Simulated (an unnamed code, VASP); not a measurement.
Two plane-wave programs on Co

```
Co
1.0
     3.81656    0.00000    0.00000
    -1.90828    3.30524    0.00000
     0.00000    0.00000    2.33648
Co
3
Direct
  0.00000 0.00000 0.00000
  0.33333 0.66667 0.50000
  0.66667 0.33333 0.50000
```

Alike in both runs: functional LDA; k mesh 9 × 9 × 13; occupations fermi-dirac, width 0.1 eV; no spin polarisation.

The unnamed code relaxed the structure, and its values are those at the end. VASP's run is a single point on that final structure, the one shown.

|  | VASP | unnamed code |
| --- | --- | --- |
| version | VASP 6.6.1 | unnamed code |
| potentials or method | VASP PAW LDA potentials, release 64 (Co), cutoff 520 eV | plane waves (420 eV) with PAW, scalar-relativistic |
| valence electrons in the cell | 27 | 51 |

|  | VASP | unnamed code | unnamed code less VASP |
| --- | --- | --- | --- |
| pressure (GPa) | -0.7 | 0.0 | +0.71 |

LDA's correlation is that of Perdew and Zunger in VASP and of Perdew and Wang (1992) in the unnamed code. VASP's potentials hold 27 valence electrons a cell and the unnamed code's 51, so a difference there can come from the potentials and not from the codes.

How long it took:

- unnamed code: 12 s of wall time on 2 threads of an Arm Neoverse V2.

Each run was timed once on a host shared with other jobs, which can slow it. The unnamed code's time covers its whole relaxation, of 7 steps. The unnamed code was a development build. These times show the scale of the cost.
